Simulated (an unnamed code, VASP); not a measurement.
# BaTiO3: VASP beside the unnamed code

```xyz
5
Lattice="3.9852 0.0000 0.0000 0.0000 3.9852 0.0000 0.0000 0.0000 4.2022" Properties=species:S:1:pos:R:3 pbc="T T T"
Ba    0.0000    0.0000   -0.0451
Ti    1.9926    1.9926    1.9837
O     1.9926    1.9926    0.1719
O     1.9926    0.0000    2.1868
O     0.0000    1.9926    2.1868
```

Alike in both runs: functional PBE; k mesh 8 × 8 × 8; occupations gaussian, width 0.05 eV; collinear spin.

The unnamed code relaxed the structure, and its values are those at the end. VASP's run is a single point on that final structure, the one shown.

|  | VASP | unnamed code |
| --- | --- | --- |
| version | VASP 6.6.1 | unnamed code |
| potentials or method | VASP PAW PBE potentials, release 64 (Ba_sv, Ti_sv, O) | scalar-relativistic, plane waves, PAW |
| plane-wave cutoff (eV) | 520 | 420 |
| valence electrons in the cell | 40 | 40 |

```tsv
	VASP	unnamed code	unnamed code less VASP
gap on the k mesh at the Fermi level (eV)	1.79	1.84	+0.055
least direct gap on the mesh (eV)	2.36	2.39	+0.034
pressure (GPa)	1.6	0.0	-1.55
rms of the force components (eV/Å)	0.034	0.000	-0.0340
net moment per atom (μB)	0.00	0.00	0.000
```

The unnamed code's warnings: seeded moment not kept.

Spin-orbit coupling is off throughout.

Time and hardware:

|  | VASP | unnamed code |
| --- | --- | --- |
| wall time | not given | 5.0 min |
| run on | 1 core | 2 threads |
| processor | AMD EPYC 9R45 (Zen 5) | Arm Neoverse V1 |
| launch command | `mpirun -np 1 vasp_std > vasp.out` | `dft run input.yaml --threads 2 --pin off --max-ram 5120MiB --backend cpu --events-out ev --progress --plain --runs-dir out` |

Each time is that of a single run on a host shared with other jobs, which can slow it. The unnamed code's time covers its whole relaxation, of 15 steps. The unnamed code was a development build.
